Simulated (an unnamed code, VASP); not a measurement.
## One calculation of CO2, two programs

INCAR

```
PREC = Accurate
ENCUT = 600
EDIFF = 1E-6
ISMEAR = -1
SIGMA = 0.05
LREAL = False
LASPH = True
NELM = 80
ALGO = Normal
ISIF = 3
LWAVE = False
LCHARG = False
GGA = RP
IVDW = 13
IBRION = 2
NSW = 60
EDIFFG = -0.01
```

Contents of KPOINTS:

```
regular mesh
0
Gamma
  9 9 9
```

The input POSCAR:

```
CO2
1.0
   -1.9747270000      1.9747270000      3.0140580000
    1.9747270000     -1.9747270000      3.0140580000
    1.9747270000      1.9747270000     -3.0140580000
O C
4 2
Direct
    0.8750000000      0.9597980000      0.5847980000
    0.3750000000      0.2902020000      0.4152020000
    0.0402020000      0.6250000000      0.9152020000
    0.7097980000      0.1250000000      0.0847980000
    0.0000000000      0.0000000000      0.0000000000
    0.7500000000      0.2500000000      0.5000000000
```

File input.yaml:

```yaml
crystal:
  lattice:
    - [-1.974727, 1.974727, 3.014058]
    - [1.974727, -1.974727, 3.014058]
    - [1.974727, 1.974727, -3.014058]
  atoms:
    - { symbol: O, position: [0.875, 0.959798, 0.584798] }
    - { symbol: O, position: [0.375, 0.290202, 0.415202] }
    - { symbol: O, position: [0.040202, 0.625, 0.915202] }
    - { symbol: O, position: [0.709798, 0.125, 0.084798] }
    - { symbol: C, position: [0.0, 0.0, 0.0] }
    - { symbol: C, position: [0.75, 0.25, 0.5] }
hamiltonian:
  xc: rpbe
  pseudopotentials: { kind: paw }
  dispersion: d4
kpoints:
  mp_grid: { grid: [9, 9, 9] }
scf:
  occupations: { method: fermi_dirac, width: 0.05 }
output:
  forces: true
  stress: true
relax:
  f_tol: 0.01
  max_steps: 40
  cell: { stress_tol: 0.05 }
```

Alike in both runs: task relaxation of cell and atoms; functional RPBE; dispersion D4; k mesh 9 × 9 × 9; occupations fermi-dirac, width 0.05 eV; no spin polarisation.

```csv
,VASP,unnamed code
version,VASP 6.6.1,unnamed code
potentials or method,"VASP PAW PBE potentials, release 64 (O, C)",unnamed-code PAW
plane-wave cutoff (eV),600,420
valence electrons in the cell,32,32
```

|  | VASP | unnamed code | unnamed code less VASP |
| --- | --- | --- | --- |
| relaxed volume (Å³/atom) | 7.72 | 7.71 | -0.006 |
| relaxed length of the cell vector where the two differ most in proportion (Å) | 4.089 | 4.087 | -0.0019 |

VASP's potentials were made for PBE, not for RPBE.

Noted on the unnamed code's run: Pulay correction over one GPa; odd divisions of the mesh miss points on the zone boundary, where band edges often lie, so the gap on the mesh can be too wide; the plane-wave basis is chosen anew once the cell has moved, so the energies of steps on either side of that aren't comparable.

Run times:

|  | VASP | unnamed code |
| --- | --- | --- |
| wall time | not given | 11 s |
| run on | 1 core | 2 threads |
| processor | Intel Xeon 6975P-C (Granite Rapids) | AMD EPYC 9R45 (Zen 5) |
| launch command | `mpirun -np 1 vasp_std > vasp.out` | `dft run input.yaml --threads 2 --pin off --max-ram 5632MiB --backend cpu --events-out ev --progress --plain --runs-dir out` |

Each time is that of a single run on a shared host, so it is rough. The unnamed code's time covers its whole relaxation, of 8 steps. The unnamed code was a development build. These times show the scale of the cost.
